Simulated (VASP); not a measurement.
MnS:

```
Mn S
1.0
     3.95358    0.00000    0.00000
    -1.97679    3.42390    0.00000
     0.00000    0.00000    6.34253
Mn S
2 2
Direct
  0.66667 0.33333 0.49884
  0.33333 0.66667 0.99884
  0.33333 0.66667 0.62615
  0.66667 0.33333 0.12615
```

Base run:

- Program: VASP 6.6.1
- Functional: PBE
- Potentials or basis: VASP PAW PBE potentials, release 64 (Mn_sv, S)
- Cutoff: 680 eV
- k mesh: 7 × 7 × 4
- Occupations: fermi-dirac, width 0.05 eV
- Spin: collinear spin, ferromagnetic start
- Starting moments: [6.0, 6.0, 0.0, 0.0] μB
- Fixed moment: 12 μB

Its results: pressure 13.4 GPa; site moments Mn +4.27; S +0.43 μB; largest force 0.303 eV/Å.

Task: The run is repeated on the same cell with these changes: functional from PBE to PBEsol. What comes out?

Result: Pressure 10.5 GPa; site moments Mn +4.26; S +0.42 μB; largest force 0.296 eV/Å.

PBEsol binds more tightly than PBE, so the same cell stands under less pressure.

Caveats: the cell stands under pressure; the total moment is fixed, so each spin has its own Fermi level and the state may be an excited one; the run started ferromagnetic, and an antiferromagnetic order may lie lower in energy; the PAW data sets were made with another functional, which shifts forces and pressure a little (at least some runs).

Wall-clock times with 4 atoms in the input: PBEsol single point, 3.5 min on one MPI rank of Intel Xeon Platinum 8259CL (Skylake/Cascade Lake); PBE single point, 7.2 min on one MPI rank of AMD EPYC 7571. Launch command: `mpirun -np 1 vasp_std > vasp.out`. Each time covers all that its run computed. The hosts were shared, so the times are rough.
